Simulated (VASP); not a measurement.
Here is a VASP 6.6.1 calculation.

File POSCAR:

```
P
1.0
    1.6538346590     -5.4984059606      0.0000000000
    1.6538346590      5.4984059606      0.0000000000
    0.0000000000      0.0000000000      4.5468944061
P
4
Direct
    0.0955109276      0.9044890724      0.9118095445
    0.5955109276      0.4044890724      0.5881904555
    0.9044890724      0.0955109276      0.0881904555
    0.4044890724      0.5955109276      0.4118095445
```

INCAR.step1

```
PREC     = Accurate       # precision mode
ENCUT    = 520            # plane-wave cutoff, eV
ISMEAR   = 1              # smearing method
SIGMA    = 0.3            # smearing width, eV
LREAL    = F              # projectors in reciprocal space
LASPH    = T              # aspherical terms in the spheres
NELM     = 60             # most SCF steps
NBANDS   = 18             # bands
GGA      = PE             # functional
ALGO     = Normal         # electronic algorithm
EDIFF    = 1E-4           # SCF threshold, eV
LWAVE    = T              # write WAVECAR
LCHARG   = F              # write CHGCAR
```

The input INCAR.step2:

```
PREC     = Accurate       # precision mode
ENCUT    = 520            # plane-wave cutoff, eV
EDIFF    = 1E-7           # SCF threshold, eV
ISMEAR   = 1              # smearing method
SIGMA    = 0.3            # smearing width, eV
LREAL    = F              # projectors in reciprocal space
LASPH    = T              # aspherical terms in the spheres
NELM     = 60             # most SCF steps
ALGO     = Normal         # electronic algorithm
ISIF     = 2              # what is computed and relaxed
LWAVE    = F              # write WAVECAR
LCHARG   = F              # write CHGCAR
METAGGA  = R2SCAN         # meta-GGA
LMIXTAU  = T            
NBANDS   = 18             # bands
ISTART   = 1
```

File KPOINTS:

```
Automatic mesh
0
Gamma
  10 10 7
```

Potentials or basis: VASP PAW PBE potentials, release 64 (P).

Command:

```bash
$ cat potpaw_PBE.64/P/POTCAR > POTCAR
$ cp INCAR.step1 INCAR
$ mpirun -np 1 vasp_std > vasp.out
$ cp INCAR.step2 INCAR
$ mpirun -np 1 vasp_std > vasp.out
```

(1) Predict the band gap on the k mesh.

(2) Predict the largest force.

(3) Predict the pressure.

Answers

(1) 0.29 eV.

(2) 0.098 eV/Å.

(3) -0.7 GPa.

Caveat: the PAW data sets were made with another functional, which shifts forces and pressure a little.

Cost: the r2SCAN single point behind this (4 atoms in its input) took 15 min of wall time on one MPI rank of Intel Xeon 6975P-C (Granite Rapids). The host was shared with other jobs.
